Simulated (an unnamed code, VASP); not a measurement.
# W: VASP beside the unnamed code

```xyz
1
Lattice="-1.1951 1.6583 1.6583 1.6583 -1.1951 1.6583 1.6583 1.6583 -1.1951" Properties=species:S:1:pos:R:3 pbc="T T T"
W     0.0000    0.0000    0.0000
```

Alike in both runs: task single point; functional LDA; k mesh 22 × 22 × 22; occupations gaussian, width 0.15 eV; no spin polarisation.

```csv
,VASP,unnamed code
version,VASP 6.6.1,unnamed code
potentials or method,"VASP PAW LDA potentials, release 64 (W_sv)","scalar-relativistic, plane waves, PAW"
plane-wave cutoff (eV),520,420
valence electrons in the cell,14,14
```

```tsv
	VASP	unnamed code	unnamed code less VASP
gap on the k mesh at the Fermi level (eV)	none	none	-
pressure (GPa)	-8.6	-10.1	-1.47
traceless stress, the component that is largest in VASP (GPa)	-13.20	-13.05	+0.157
```

The unnamed code warns that its potentials were made for another functional, while VASP's fit it. LDA's correlation is that of Perdew and Zunger in VASP and of Perdew and Wang (1992) in the unnamed code. A gap of «none» marks a metal or a gap that the smearing closes.

Spin-orbit coupling is off throughout.

Cost of the runs:

|  | VASP | unnamed code |
| --- | --- | --- |
| wall time | not given | 17 s |
| run on | 1 core | 1 thread |
| processor | Intel Xeon 6975P-C | Arm Neoverse V1 |
| launch command | `mpirun -np 1 vasp_std > vasp.out` | `dft run input.yaml --threads 1 --pin off --max-ram 2048MiB --backend cpu --events-out ev --progress --plain --runs-dir out` |

Each time is that of a single run on a shared host, so it is rough. A time includes anything else that the run computed. The unnamed code was a development build. These times show the scale of the cost.
